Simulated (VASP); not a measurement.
# Hg (P6/mmm) in VASP: further runs

The runs below take Hg through relaxation of shape and atoms at fixed volume, with PBE+D3(BJ).

Program: VASP 6.6.1. These are calculated values, not measurements. Logs are shortened: lines on timing, memory, paths and dates and some standing lists are left out, and cuts for length are marked.

### 1 The cell of the first run

Symmetry: P6/mmm, No. 191, hexagonal system. The conventional cell has a = 5.161 Å, b = 5.161 Å, c = 3.042 Å, α = 90.00°, β = 90.00°, γ = 120.00°. Hg (site symmetry -6m2) has 11 Hg at 2.98 to 3.35 Å within 3.9 Å. Within 4.0 Å of Hg (site symmetry 6/mmm) lie 14 Hg at 3.04 to 3.35 Å.

### 2 Relaxation of shape and atoms at fixed volume, PBE+D3(BJ) (23.39 Å³/atom)

File INCAR:

```
SYSTEM = Hg
PREC = Accurate ; ENCUT = 600
EDIFF = 1E-6 ; ISMEAR = 0
SIGMA = 0.1 ; LREAL = .False.
LASPH = .True. ; NELM = 80
ALGO = Fast ; ISIF = 4
LWAVE = .False. ; LCHARG = .False.
GGA = PE ; IVDW = 12
IBRION = 2 ; NSW = 50
EDIFFG = -0.01
```

File KPOINTS:

```
regular mesh
0
Gamma
  9 9 14
  0 0 0
```

File POSCAR:

```
Hg
1.0
    5.1613091577      0.0000000000      0.0000000000
   -2.5806545789      4.4698248474      0.0000000000
    0.0000000000      0.0000000000      3.0417632146
Hg
3
Direct
    0.3333333333      0.6666666667      0.5000000000
    0.0000000000      0.0000000000      0.0000000000
    0.6666666667      0.3333333333      0.5000000000
```

Potentials or basis: VASP PAW PBE potentials, release 64 (Hg).

Run with:

```bash
$ cat potpaw_PBE.64/Hg/POTCAR > POTCAR
$ mpirun -np 1 vasp_std > vasp.out
```

OUTCAR:

```text
SYSTEM = Hg
   PREC = Accurate
   ENCUT = 600
   EDIFF = 1E-6
   ISMEAR = 0
   LREAL = .False.
   LASPH = .True.
   NELM = 80
   ISIF = 4
   GGA = PE
   IVDW = 12
   IBRION = 2
   NSW = 50
   EDIFFG = -0.01
 IVDW          = 12

 ion  position               nearest neighbor table
   1  0.333  0.667  0.500-   3 2.98   3 2.98   3 2.98   2 3.35   2 3.35   2 3.35   2 3.35   2 3.35
                             2 3.35
   2  0.000  0.000  0.000-   1 3.35   3 3.35   1 3.35   3 3.35   3 3.35   3 3.35   1 3.35   1 3.35
                             3 3.35   3 3.35   1 3.35   1 3.35
   3  0.667  0.333  0.500-   1 2.98   1 2.98   1 2.98   2 3.35   2 3.35   2 3.35   2 3.35   2 3.35
                             2 3.35

  LATTYP: Found a hexagonal cell.
 ALAT       =     5.1613091577
 C/A-ratio  =     0.5893394721

  Lattice vectors:

 A1 = (   5.1613091577,   0.0000000000,   0.0000000000)
 A2 = (  -2.5806545789,   4.4698248474,   0.0000000000)
 A3 = (   0.0000000000,   0.0000000000,   3.0417632146)

Analysis of symmetry for initial positions (statically):
=====================================================================
 Subroutine PRICEL returns:
 Original cell was already a primitive cell.

 Routine SETGRP: Setting up the symmetry group for a
 hexagonal supercell.

 Subroutine GETGRP returns: Found 24 space group operations
 (whereof 24 operations were pure point group operations)
 out of a pool of 24 trial point group operations.

The static configuration has the point symmetry D_6h.

Analysis of symmetry for dynamics (positions and initial velocities):
=====================================================================
 Subroutine PRICEL returns:
 Original cell was already a primitive cell.

 Routine SETGRP: Setting up the symmetry group for a
 hexagonal supercell.

 Subroutine GETGRP returns: Found 24 space group operations
 (whereof 24 operations were pure point group operations)
 out of a pool of 24 trial point group operations.

The dynamic configuration has the point symmetry D_6h.

 Subroutine INISYM returns: Found 24 space group operations
 (whereof 24 operations are pure point group operations),
 and found     1 'primitive' translations

----------------------------------------------------------------------------------------

                                     Primitive cell

  volume of cell :      70.1739

  direct lattice vectors                    reciprocal lattice vectors
     5.161309158  0.000000000  0.000000000     0.193749293  0.111861206  0.000000000
    -2.580654579  4.469824847  0.000000000     0.000000000  0.223722413  0.000000000
     0.000000000  0.000000000  3.041763215     0.000000000  0.000000000  0.328756688

  length of vectors
     5.161309158  5.161309158  3.041763215     0.223722413  0.223722413  0.328756688

  position of ions in fractional coordinates (direct lattice)
     0.333333333  0.666666667  0.500000000
     0.000000000  0.000000000  0.000000000
     0.666666667  0.333333333  0.500000000

  ion indices of the primitive-cell ions
   primitive index   ion index
                 1           1
                 2           2
                 3           3

----------------------------------------------------------------------------------------

 KPOINTS: regular mesh

Automatic generation of k-mesh.
 Grid dimensions read from file:
 generate k-points for:    9    9   14

 Generating k-lattice:

  Cartesian coordinates                     Fractional coordinates (reciprocal lattice)
     0.021527699  0.012429023  0.000000000     0.111111111 -0.000000000  0.000000000
     0.000000000  0.024858046  0.000000000     0.000000000  0.111111111  0.000000000
     0.000000000  0.000000000  0.023482621     0.000000000  0.000000000  0.071428571

  Length of vectors
     0.024858046  0.024858046  0.023482621

  Shift w.r.t. Gamma in fractional coordinates (k-lattice)
     0.000000000  0.000000000  0.000000000

 Subroutine IBZKPT returns following result:
 ===========================================

 Found     96 irreducible k-points:

 Following reciprocal coordinates:
            Coordinates               Weight
  0.000000  0.000000  0.000000      1.000000
  0.111111  0.000000  0.000000      6.000000
  0.222222  0.000000  0.000000      6.000000
  0.333333  0.000000  0.000000      6.000000
  0.444444  0.000000  0.000000      6.000000
  0.111111  0.111111  0.000000      6.000000
[... 16 lines left out ...]
  0.333333  0.222222  0.071429     24.000000
  0.333333  0.333333  0.071429      4.000000
 [... further k-points ...]
   k-points           NKPTS =     96   k-points in BZ     NKDIM =     96   number of bands    NBANDS=     22
   number of dos      NEDOS =    301   number of ions     NIONS =      3
   total plane-waves  NPLWV =  42336
   dimension x,y,z NGX =    42 NGY =   42 NGZ =   24
   dimension x,y,z NGXF=    84 NGYF=   84 NGZF=   48
   ions per type =               3
   NGX,Y,Z   is equivalent  to a cutoff of  13.53, 13.53, 13.12 a.u.
   NGXF,Y,Z  is equivalent  to a cutoff of  27.06, 27.06, 26.23 a.u.
 SYSTEM =  Hg
   PREC   = accura    normal or accurate (medium, high low for compatibility)
   ISTART =      0    job   : 0-new  1-cont  2-samecut
   ICHARG =      2    charge: 1-file 2-atom 10-const
   ISPIN  =      1    spin polarized calculation?
   LNONCOLLINEAR =      F non collinear calculations
   LSORBIT =      F    spin-orbit coupling
   LASPH  =      T    aspherical Exc in radial PAW
   ENCUT  =  600.0 eV  44.10 Ry    6.64 a.u.  10.31 10.31  6.08*2*pi/ulx,y,z
   NELM   =     80;   NELMIN=  2; NELMDL= -5     # of ELM steps
   EDIFF  = 0.1E-05   stopping-criterion for ELM
   LREAL  =      F    real-space projection
   EDIFFG = -.1E-01   stopping-criterion for IOM
   NSW    =     50    number of steps for IOM
   IBRION =      2    ionic relax: 0-MD 1-quasi-New 2-CG
   NFREE  =      1    steps in history (QN), initial steepest desc. (CG)
   ISIF   =      4    stress and relaxation
   ISYM   =      2    0-nonsym 1-usesym 2-fastsym
   POTIM  = 0.5000    time-step for ionic-motion
   TEBEG  =    0.0;   TEEND  =   0.0 temperature during run
   PSTRESS=    0.0 pullay stress
   NELECT =      36.0000    total number of electrons
   NUPDOWN=      -1.0000    fix difference up-down
   EMIN   =  10.00;   EMAX   =-10.00  energy-range for DOS
   EFERMI =   0.00;   METHOD = LEGACY
   ISMEAR =     0;   SIGMA  =   0.10  broadening in eV -4-tet -1-fermi 0-gaus
   EFERMI_NEDOS =   21; number of points for ismear=-14 and -15
   IALGO  =     68    algorithm
   IMIX   =      4    mixing-type and parameters
     AMIX     =   0.40;   BMIX     =  1.00
     AMIX_MAG =   1.60;   BMIX_MAG =  1.00
  volume/ion in A,a.u.               =      23.39       157.85
  Fermi-wavevector in a.u.,A,eV,Ry     =   1.310540  2.476562 23.368225  1.717516
  Thomas-Fermi vector in A             =   2.441064
   LORBIT       =      0    0 simple, 1 ext, 2 COOP (PROOUT), +10 PAW based schemes
   GGA     = PE    functional components
   LHFCALC =     F    Hartree Fock is set to
   AEXX    =    0.0000 exact exchange contribution
   IVDW    =    12    specifies the selected vdW correction
   LEPSILON=     F    determine dielectric tensor
   LRPA    =     F    only Hartree local field effects (RPA)
 conjugate gradient relaxation of ions
 non-spin polarized calculation
 RMM-DIIS sequential band-by-band and
 Gauss-broadening in eV      SIGMA  =   0.10
  energy-cutoff  :      600.00
  volume of cell :       70.17
 maximum number of plane-waves:      2382
 NGX is ok and might be reduce to    42

--------------------------------------- Ionic step        1  -------------------------------------------

 number of electron      35.9999998 magnetization

 Free energy of the ion-electron system (eV)
  ---------------------------------------------------
  ext. energy  EPLUGINS =         0.00000000
  ---------------------------------------------------
  free energy    TOTEN  =        -0.25876461 eV

  energy without entropy =       -0.25535184  energy(sigma->0) =       -0.25705822

------------------------ aborting loop because EDIFF is reached ----------------------------------------

 Edisp (eV)   -1.34399

 E8    (eV) :    -0.6088

  FORCE on cell =-STRESS in cart. coord.  units (eV):
  Direction    XX          YY          ZZ          XY          YZ          ZX
  --------------------------------------------------------------------------------------
  -------------------------------------------------------------------------------------
  Total       1.58509     1.58509     1.67830    -0.00000    -0.00000     0.00000
  in kB      36.19001    36.19001    38.31815    -0.00000    -0.00000     0.00000
  external pressure =       36.90 kB  Pullay stress =        0.00 kB
[... 63 lines left out ...]
  energy  without entropy=       -1.5994742879  energy(sigma->0) =       -1.60115447

--------------------------------------- Ionic step        3  -------------------------------------------

 number of electron      35.9999998 magnetization

 Free energy of the ion-electron system (eV)
  ---------------------------------------------------
  ext. energy  EPLUGINS =         0.00000000
  ---------------------------------------------------
  free energy    TOTEN  =        -0.25898021 eV

  energy without entropy =       -0.25581520  energy(sigma->0) =       -0.25739771

 E-fermi :   2.7667     XC(G=0): -10.9028

 val. band max:        2.7650724539   @ k =   0.1111   0.1111   0.3571
 cond. band min:       2.7816167398   @ k =   0.0000   0.0000   0.2143
 fundamental gap:      0.0165442859
 Fermi energy:         2.7667352617

 k-point     1 :       0.0000    0.0000    0.0000
  band No.  band energies     occupation
      1      -6.3201      2.00000
      2      -5.2633      2.00000
      3      -4.6899      2.00000
      4      -4.4641      2.00000
      5      -4.2927      2.00000
      6      -4.2927      2.00000
[... 574 lines left out ...]
      6      -4.5291      2.00000
[... 14 lines left out ...]
     21       6.8943      0.00000
     22      13.3653      0.00000

 [... further k-points ...]

------------------------ aborting loop because EDIFF is reached ----------------------------------------

 Edisp (eV)   -1.34394

 E8    (eV) :    -0.6088

  FORCE on cell =-STRESS in cart. coord.  units (eV):
  Direction    XX          YY          ZZ          XY          YZ          ZX
  --------------------------------------------------------------------------------------
  -------------------------------------------------------------------------------------
  Total       1.62910     1.62910     1.61805    -0.00000    -0.00000     0.00000
  in kB      37.19484    37.19484    36.94250    -0.00000    -0.00000     0.00000
  external pressure =       37.11 kB  Pullay stress =        0.00 kB
[... 18 lines left out ...]
  FREE ENERGIE OF THE ION-ELECTRON SYSTEM (eV)
  ---------------------------------------------------
  free  energy   TOTEN  =        -1.6029196959 eV

  energy  without entropy=       -1.5997546916  energy(sigma->0) =       -1.60133719

 reached required accuracy - stopping structural energy minimisation
```

It took 2.8 min on 1 thread of Intel Xeon 6975P-C (Granite Rapids), shared host; peak memory 0.3 GiB.

What came out:

```yaml
Free_energy: -1.6029 eV
Energy_gained_by_relaxing: 0.1 meV/atom
Ionic_steps: 3
Pressure_after_relaxing: 3.7 GPa
Band_gap_on_the_k_mesh: zero (bands 18 and 19 overlap by 4.58 eV)
Dispersion_energy_per_atom: -0.448 eV
```

The path:
```tsv
step	energy change (eV)	largest force (eV/Å)	pressure (GPa)	volume (Å³)
1	0.0000	0.0000	3.69	70.17
2	-0.0001	0.0000	3.71	70.17
3	-0.0002	0.0000	3.71	70.17
```

Final structure:
```
Hg
1.0
     5.15101    0.00000    0.00000
    -2.57551    4.46091    0.00000
     0.00000    0.00000    3.05393
Hg
3
Direct
  0.33333 0.66667 0.50000
  0.00000 0.00000 0.00000
  0.66667 0.33333 0.50000
```

Caveat: spin-orbit coupling is left out, which moves the levels of the heavy elements.

(Continued in part 2 of 2.)

The gap in the log of VASP goes by the Fermi energy; the results here count the filled bands.